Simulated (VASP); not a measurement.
Runs of VASP 6.6.1 on CuO. The structure is that of space group Cm (No. 8), or close to it. The cells are those of the table. 

```tsv
task	level	potentials or basis	cell	cutoff (eV)	gap on the mesh (eV)	pressure (GPa)	relaxed volume (Å³/atom)	largest force (eV/Å)
relaxation of cell and atoms	PBEsol	VASP PAW PBE potentials, release 64 (Cu, O)	relaxed from a = 2.993, b = 2.993, c = 5.184 Å, angles 73.2, 73.2, 60.0°, 4 atoms	600	none	0.1	(a)	0.01
single point	BLYP	VASP PAW PBE potentials, release 64 (Cu_sv_GW, O)	a = 2.973, b = 2.973, c = 5.150 Å, angles 73.2, 73.2, 60.0°, 4 atoms	820	none	17.6	-	1.40
single point	BLYP	VASP PAW PBE potentials, release 64 (Cu_sv_GW, O)	a = 2.932, b = 2.932, c = 5.079 Å, angles 73.2, 73.2, 60.0°, 4 atoms	820	none	27.8	-	1.66
relaxation of cell and atoms	PBE+D3(BJ)	VASP PAW PBE potentials, release 64 (Cu, O)	relaxed from a = 2.993, b = 2.993, c = 5.184 Å, angles 73.2, 73.2, 60.0°, 4 atoms	600	none	-0.1	9.30	0.01
```

Alike in all rows: no spin polarisation; k mesh 10 × 10 × 6; smearing fermi-dirac 0.05 eV.

Problem. Fill in the values left out.

Solution. (a) 9.11.

Caveats: semilocal functionals often make such compounds metallic where correlation or magnetic order opens a gap, which also shifts bond lengths; the PAW data sets were made with another functional, which shifts forces and pressure a little (at least some runs); the stress differs along the axes, from 14 to 23 GPa (at least some runs); the stress differs along the axes, from 24 to 35 GPa (at least some runs).

A gap of «none» marks levels without a gap at the run's occupations.

The runs don't all hold the same shells in valence.

Wall time of the runs with 4 atoms in the input: BLYP single point (2 runs), 11 to 15 min each on one MPI rank of Intel Xeon Platinum 8488C (Sapphire Rapids); PBE+D3(BJ) cell relaxation, 45 min on one MPI rank of virtual AMD Turin; PBEsol cell relaxation, 51 min on one MPI rank of virtual AMD Turin. Launch command: `mpirun -np 1 vasp_std > vasp.out`. The times give a sense of scale, and aren't a controlled comparison. The hosts were shared, so the times are rough.
